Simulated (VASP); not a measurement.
# Sr (Fm-3m) in VASP: further runs

Sr is run at these levels: PBE; tasks: relaxation of cell and atoms, single point.

Program: VASP 6.6.1. These are calculated values, not measurements. Logs are shortened: lines on timing, memory, paths and dates and some standing lists are left out, and cuts for length are marked.

## Step 1: The cell of the first run

The structure is cubic, space group Fm-3m (No. 225). Conventional cell: a = 4.754 Å, b = 4.754 Å, c = 4.754 Å, α = 90.00°, β = 90.00°, γ = 90.00°. Sr (site symmetry m-3m) has 12 Sr at 3.36 Å within 4.4 Å.

## Step 2: Relaxation of cell and atoms, PBE

Contents of INCAR:

```
PREC = Accurate
ENCUT = 600
EDIFF = 1E-6
ISMEAR = 0
SIGMA = 0.1
LREAL = False
LASPH = True
NELM = 100
ALGO = Normal
ISIF = 3
LWAVE = False
LCHARG = False
GGA = PE
IBRION = 2
NSW = 80
EDIFFG = -0.05
```

Contents of KPOINTS:

```
Automatic mesh
0
Gamma
  8 8 8
```

Contents of POSCAR:

```
Sr
1.0
    0.0000000000      2.3772314083      2.3772314083
    2.3772314083      0.0000000000      2.3772314083
    2.3772314083      2.3772314083      0.0000000000
Sr
1
Direct
    0.0000000000      0.0000000000      0.0000000000
```

Potentials or basis: VASP PAW PBE potentials, release 64 (Sr_sv).

Run with:

```bash
cat potpaw_PBE.64/Sr_sv/POTCAR > POTCAR
mpirun -np 1 vasp_std > vasp.out
```

OUTCAR:

```text
PREC = Accurate
   ENCUT = 600
   EDIFF = 1E-6
   ISMEAR = 0
   LREAL = False
   LASPH = True
   NELM = 100
   ISIF = 3
   GGA = PE
   IBRION = 2
   NSW = 80
   EDIFFG = -0.05

 ion  position               nearest neighbor table
   1  0.000  0.000  0.000-

  LATTYP: Found a face centered cubic cell.
 ALAT       =     4.7544628166

  Lattice vectors:

 A1 = (   0.0000000000,   2.3772314083,   2.3772314083)
 A2 = (   2.3772314083,   0.0000000000,   2.3772314083)
 A3 = (   2.3772314083,   2.3772314083,   0.0000000000)

Analysis of symmetry for initial positions (statically):
=====================================================================
 Subroutine PRICEL returns:
 Original cell was already a primitive cell.

 Routine SETGRP: Setting up the symmetry group for a
 face centered cubic supercell.

 Subroutine GETGRP returns: Found 48 space group operations
 (whereof 48 operations were pure point group operations)
 out of a pool of 48 trial point group operations.

The static configuration has the point symmetry O_h .

Analysis of symmetry for dynamics (positions and initial velocities):
=====================================================================
 Subroutine PRICEL returns:
 Original cell was already a primitive cell.

 Routine SETGRP: Setting up the symmetry group for a
 face centered cubic supercell.

 Subroutine GETGRP returns: Found 48 space group operations
 (whereof 48 operations were pure point group operations)
 out of a pool of 48 trial point group operations.

The dynamic configuration has the point symmetry O_h .

 Subroutine INISYM returns: Found 48 space group operations
 (whereof 48 operations are pure point group operations),
 and found     1 'primitive' translations

----------------------------------------------------------------------------------------

                                     Primitive cell

  volume of cell :      26.8686

  direct lattice vectors                    reciprocal lattice vectors
     0.000000000  2.377231408  2.377231408    -0.210328703  0.210328703  0.210328703
     2.377231408  0.000000000  2.377231408     0.210328703 -0.210328703  0.210328703
     2.377231408  2.377231408  0.000000000     0.210328703  0.210328703 -0.210328703

  length of vectors
     3.361912899  3.361912899  3.361912899     0.364300001  0.364300001  0.364300001

  position of ions in fractional coordinates (direct lattice)
     0.000000000  0.000000000  0.000000000

  ion indices of the primitive-cell ions
   primitive index   ion index
                 1           1

----------------------------------------------------------------------------------------

 KPOINTS: Automatic mesh

Automatic generation of k-mesh.
 Grid dimensions read from file:
 generate k-points for:    8    8    8

 Generating k-lattice:

  Cartesian coordinates                     Fractional coordinates (reciprocal lattice)
    -0.026291088  0.026291088  0.026291088     0.125000000  0.000000000  0.000000000
     0.026291088 -0.026291088  0.026291088     0.000000000  0.125000000  0.000000000
     0.026291088  0.026291088 -0.026291088     0.000000000  0.000000000  0.125000000

  Length of vectors
     0.045537500  0.045537500  0.045537500

  Shift w.r.t. Gamma in fractional coordinates (k-lattice)
     0.000000000  0.000000000  0.000000000

 Subroutine IBZKPT returns following result:
 ===========================================

 Found     29 irreducible k-points:

 Following reciprocal coordinates:
            Coordinates               Weight
  0.000000  0.000000  0.000000      1.000000
  0.125000  0.000000  0.000000      8.000000
  0.250000  0.000000  0.000000      8.000000
  0.375000  0.000000  0.000000      8.000000
  0.500000  0.000000  0.000000      4.000000
  0.125000  0.125000  0.000000      6.000000
[... 16 lines left out ...]
  0.500000  0.250000  0.125000     48.000000
 -0.375000  0.250000  0.125000     24.000000
 [... further k-points ...]
   k-points           NKPTS =     29   k-points in BZ     NKDIM =     29   number of bands    NBANDS=      9
   number of dos      NEDOS =    301   number of ions     NIONS =      1
   total plane-waves  NPLWV =  21952
   dimension x,y,z NGX =    28 NGY =   28 NGZ =   28
   dimension x,y,z NGXF=    56 NGYF=   56 NGZF=   56
   ions per type =               1
   NGX,Y,Z   is equivalent  to a cutoff of  13.85, 13.85, 13.85 a.u.
   NGXF,Y,Z  is equivalent  to a cutoff of  27.69, 27.69, 27.69 a.u.
 SYSTEM =  unknown system
   PREC   = accura    normal or accurate (medium, high low for compatibility)
   ISTART =      0    job   : 0-new  1-cont  2-samecut
   ICHARG =      2    charge: 1-file 2-atom 10-const
   ISPIN  =      1    spin polarized calculation?
   LNONCOLLINEAR =      F non collinear calculations
   LSORBIT =      F    spin-orbit coupling
   LASPH  =      T    aspherical Exc in radial PAW
   ENCUT  =  600.0 eV  44.10 Ry    6.64 a.u.   6.71  6.71  6.71*2*pi/ulx,y,z
   NELM   =    100;   NELMIN=  2; NELMDL= -5     # of ELM steps
   EDIFF  = 0.1E-05   stopping-criterion for ELM
   LREAL  =      F    real-space projection
   EDIFFG = -.5E-01   stopping-criterion for IOM
   NSW    =     80    number of steps for IOM
   IBRION =      2    ionic relax: 0-MD 1-quasi-New 2-CG
   NFREE  =      1    steps in history (QN), initial steepest desc. (CG)
   ISIF   =      3    stress and relaxation
   ISYM   =      2    0-nonsym 1-usesym 2-fastsym
   POTIM  = 0.5000    time-step for ionic-motion
   TEBEG  =    0.0;   TEEND  =   0.0 temperature during run
   PSTRESS=    0.0 pullay stress
   NELECT =      10.0000    total number of electrons
   NUPDOWN=      -1.0000    fix difference up-down
   EMIN   =  10.00;   EMAX   =-10.00  energy-range for DOS
   EFERMI =   0.00;   METHOD = LEGACY
   ISMEAR =     0;   SIGMA  =   0.10  broadening in eV -4-tet -1-fermi 0-gaus
   EFERMI_NEDOS =   21; number of points for ismear=-14 and -15
   IALGO  =     38    algorithm
   IMIX   =      4    mixing-type and parameters
     AMIX     =   0.40;   BMIX     =  1.00
     AMIX_MAG =   1.60;   BMIX_MAG =  1.00
  volume/ion in A,a.u.               =      26.87       181.32
  Fermi-wavevector in a.u.,A,eV,Ry     =   1.177588  2.225319 18.867383  1.386714
  Thomas-Fermi vector in A             =   2.313932
   LORBIT       =      0    0 simple, 1 ext, 2 COOP (PROOUT), +10 PAW based schemes
   GGA     = PE    functional components
   LHFCALC =     F    Hartree Fock is set to
   AEXX    =    0.0000 exact exchange contribution
   IVDW    =     0    specifies the selected vdW correction
   LEPSILON=     F    determine dielectric tensor
   LRPA    =     F    only Hartree local field effects (RPA)
 conjugate gradient relaxation of ions
 non-spin polarized calculation
 Gauss-broadening in eV      SIGMA  =   0.10
  energy-cutoff  :      600.00
  volume of cell :       26.87
 maximum number of plane-waves:       934
   NGX = 13   NGY = 13   NGZ = 13

--------------------------------------- Ionic step        1  -------------------------------------------

 number of electron      10.0000000 magnetization

 Free energy of the ion-electron system (eV)
  ---------------------------------------------------
  ext. energy  EPLUGINS =         0.00000000
  ---------------------------------------------------
  free energy    TOTEN  =        -0.31799681 eV

  energy without entropy =       -0.31277245  energy(sigma->0) =       -0.31538463

 E-fermi :   4.6510     XC(G=0):  -9.9269

 val. band max:        4.6295716859   @ k =  -0.3750   0.5000   0.1250
 cond. band min:       4.6717677777   @ k =  -0.3750   0.2500   0.0000
 fundamental gap:      0.0421960918
 Fermi energy:         4.6510499407

 k-point     1 :       0.0000    0.0000    0.0000
  band No.  band energies     occupation
      1     -30.9485      2.00000
      2     -12.1222      2.00000
      3     -12.1222      2.00000
      4     -12.1222      2.00000
      5       0.6658      2.00000
      6       7.8375      0.00000
      7       7.8375      0.00000
      8       7.8375      0.00000
      9      10.9074      0.00000

 k-point     2 :       0.1250    0.0000    0.0000
  band No.  band energies     occupation
      1     -30.9077      2.00000
      2     -12.4227      2.00000
      3     -12.1546      2.00000
      4     -12.1546      2.00000
      5       1.2148      2.00000
      6       7.2298      0.00000
      7       8.0698      0.00000
      8       8.0698      0.00000
      9      10.5560      0.00000

 k-point     3 :       0.2500    0.0000    0.0000
  band No.  band energies     occupation
      1     -30.8072      2.00000
      2     -13.0879      2.00000
      3     -12.2312      2.00000
      4     -12.2312      2.00000
      5       2.4150      2.00000
      6       6.4920      0.00000
      7       8.1443      0.00000
      8       8.1443      0.00000
      9      10.7146      0.00000
[... 337 lines left out ...]
 VOLUME and BASIS-vectors are now :
 -----------------------------------------------------------------------------
  energy-cutoff  :      600.00
  volume of cell :       51.58
      direct lattice vectors                 reciprocal lattice vectors
    -0.000000000  2.954555860  2.954555860    -0.169230173  0.169230173  0.169230173
     2.954555860 -0.000000000  2.954555860     0.169230173 -0.169230173  0.169230173
     2.954555860  2.954555860 -0.000000000     0.169230173  0.169230173 -0.169230173

 POSITION                                       TOTAL-FORCE (eV/Angst)
 -----------------------------------------------------------------------------------
      0.00000     -0.00000      0.00000        -0.000000      0.000000     -0.000000
 -----------------------------------------------------------------------------------
    total drift:                               -0.000000     -0.000000     -0.000000

  FREE ENERGIE OF THE ION-ELECTRON SYSTEM (eV)
  ---------------------------------------------------
  free  energy   TOTEN  =        -1.6342409915 eV

  energy  without entropy=       -1.6312785028  energy(sigma->0) =       -1.63275975

--------------------------------------- Ionic step        4  -------------------------------------------

 number of electron      10.0000001 magnetization

 Free energy of the ion-electron system (eV)
  ---------------------------------------------------
  ext. energy  EPLUGINS =         0.00000000
  ---------------------------------------------------
  free energy    TOTEN  =        -1.64062811 eV

  energy without entropy =       -1.63669484  energy(sigma->0) =       -1.63866148

 E-fermi :   1.6208     XC(G=0):  -7.3994

 val. band max:        1.5337562394   @ k =  -0.3750   0.3750   0.0000
 cond. band min:       1.6658968946   @ k =  -0.3750   0.2500   0.1250
 fundamental gap:      0.1321406552
 Fermi energy:         1.6208329990

 k-point     1 :       0.0000    0.0000    0.0000
  band No.  band energies     occupation
      1     -34.9481      2.00000
      2     -16.8313      2.00000
      3     -16.8313      2.00000
      4     -16.8313      2.00000
      5      -2.0323      2.00000
      6       4.0009      0.00000
      7       4.0009      0.00000
      8       4.0009      0.00000
      9       5.4925      0.00000

 k-point     2 :       0.1250    0.0000    0.0000
  band No.  band energies     occupation
      1     -34.9459      2.00000
      2     -16.8624      2.00000
      3     -16.8354      2.00000
      4     -16.8354      2.00000
      5      -1.7793      2.00000
      6       3.6315      0.00000
      7       4.1095      0.00000
      8       4.1095      0.00000
      9       5.3565      0.00000

 k-point     3 :       0.2500    0.0000    0.0000
  band No.  band energies     occupation
      1     -34.9406      2.00000
      2     -16.9365      2.00000
      3     -16.8455      2.00000
      4     -16.8455      2.00000
      5      -1.0774      2.00000
      6       2.9081      0.00000
      7       4.1539      0.00000
      8       4.1539      0.00000
      9       5.4393      0.00000
[... 265 lines left out ...]
 VOLUME and BASIS-vectors are now :
 -----------------------------------------------------------------------------
  energy-cutoff  :      600.00
  volume of cell :       54.11
      direct lattice vectors                 reciprocal lattice vectors
    -0.000000000  3.002018430  3.002018430    -0.166554607  0.166554607  0.166554607
     3.002018430 -0.000000000  3.002018430     0.166554607 -0.166554607  0.166554607
     3.002018430  3.002018430 -0.000000000     0.166554607  0.166554607 -0.166554607

 POSITION                                       TOTAL-FORCE (eV/Angst)
 -----------------------------------------------------------------------------------
      0.00000     -0.00000      0.00000        -0.000000     -0.000000      0.000000
 -----------------------------------------------------------------------------------
    total drift:                               -0.000000      0.000000     -0.000000

  FREE ENERGIE OF THE ION-ELECTRON SYSTEM (eV)
  ---------------------------------------------------
  free  energy   TOTEN  =        -1.6406281084 eV

  energy  without entropy=       -1.6366948426  energy(sigma->0) =       -1.63866148

 reached required accuracy - stopping structural energy minimisation
```

Run time: 21 s. Hardware: 1 thread of AMD EPYC 9R45 (Zen 5), shared host; peak memory 0.13 GiB.

Results:

```
Free energy                           : -1.6406 eV
Relaxed volume                        : 54.11 Å³/atom
Relaxed cell                          : a = 4.245 Å, b = 4.245 Å, c = 4.245 Å, α = 60.00°, β = 60.00°, γ = 60.00°
Space group after relaxing (to 0.1 Å) : Fm-3m (No. 225)
Energy gained by relaxing             : 1322.6 meV/atom
Ionic steps                           : 4
Pressure after relaxing               : 0.1 GPa
Band gap on the k mesh                : zero (bands 5 and 6 overlap by 0.03 eV)
```

Step by step:
| step | energy change (eV) | largest force (eV/Å) | pressure (GPa) | volume (Å³) |
| --- | --- | --- | --- | --- |
| 1 | 0.0000 | 0.0000 | 24.30 | 26.87 |
| 2 | -1.2596 | 0.0000 | 2.70 | 46.04 |
| 3 | -1.3162 | 0.0000 | 0.73 | 51.58 |
| 4 | -1.3226 | 0.0000 | 0.11 | 54.11 |

Final structure:
```
Sr
1.0
     0.00000    3.00202    3.00202
     3.00202    0.00000    3.00202
     3.00202    3.00202    0.00000
Sr
1
Direct
  0.00000 0.00000 0.00000
```

Levels at points of the mesh, in eV from the Fermi level:
```
           k point  band 1  band 2  band 3  band 4  band 5  band 6  band 7  band 8  band 9
(0.00, 0.00, 0.00)  -36.57  -18.45  -18.45  -18.45   -3.65    2.38    2.38    2.38    3.87
(0.50, 0.00, 0.00)  -36.55  -18.66  -18.48  -18.48   -1.11    0.10    2.22    2.22    4.93
(0.50, 0.50, 0.00)  -36.55  -18.65  -18.53  -18.53   -0.64    0.35    1.11    4.94    5.24
```

Caveat: the volume moved by over 15 % at a fixed basis, so the end points are rough.

## Step 3: Single point, PBE

This run uses another cell than the first one, of 54.71 Å³/atom.

Contents of INCAR:

```
SYSTEM = Sr
PREC = Accurate
ENCUT = 520
EDIFF = 1E-7
ISMEAR = 0
SIGMA = 0.1
LREAL = .False.
LASPH = .True.
NELM = 60
ALGO = Normal
ISIF = 2
LWAVE = .False.
LCHARG = .False.
GGA = PE
NBANDS = 11
```

Contents of KPOINTS:

```
Automatic mesh
0
Gamma
  12 12 12
  0 0 0
```

Contents of POSCAR:

```
Sr
1.0
    0.0000000000      3.0131732450      3.0131732450
    3.0131732450      0.0000000000      3.0131732450
    3.0131732450      3.0131732450      0.0000000000
Sr
1
Direct
    0.0000000000      0.0000000000      0.0000000000
```

Potentials or basis: VASP PAW PBE potentials, release 64 (Sr_sv).

Run with:

```bash
cat potpaw_PBE.64/Sr_sv/POTCAR > POTCAR
mpirun -np 1 vasp_std > vasp.out
```

Wall time 18 s (1 thread of AMD EPYC 9R45 (Zen 5), shared host); peak memory 0.17 GiB.

Results (log left out):

- Free energy: -1.6401 eV
- Pressure: 0.0 GPa
- Band gap on the k mesh: zero (bands 5 and 6 overlap by 0.05 eV)

Levels at points of the mesh, in eV from the Fermi level:
| k point | band 2 | band 3 | band 4 | band 5 | band 6 | band 7 | band 8 | band 9 |
| --- | --- | --- | --- | --- | --- | --- | --- | --- |
| (0.00, 0.00, 0.00) | -18.49 | -18.49 | -18.49 | -3.65 | 2.35 | 2.35 | 2.35 | 3.82 |
| (0.50, 0.00, 0.00) | -18.69 | -18.52 | -18.52 | -1.12 | 0.07 | 2.19 | 2.19 | 4.87 |
| (0.50, 0.50, 0.00) | -18.68 | -18.57 | -18.57 | -0.65 | 0.34 | 1.07 | 4.88 | 5.18 |

(Continued in part 2 of 2.)

The gap in the log of VASP goes by the Fermi energy; the results here count the filled bands.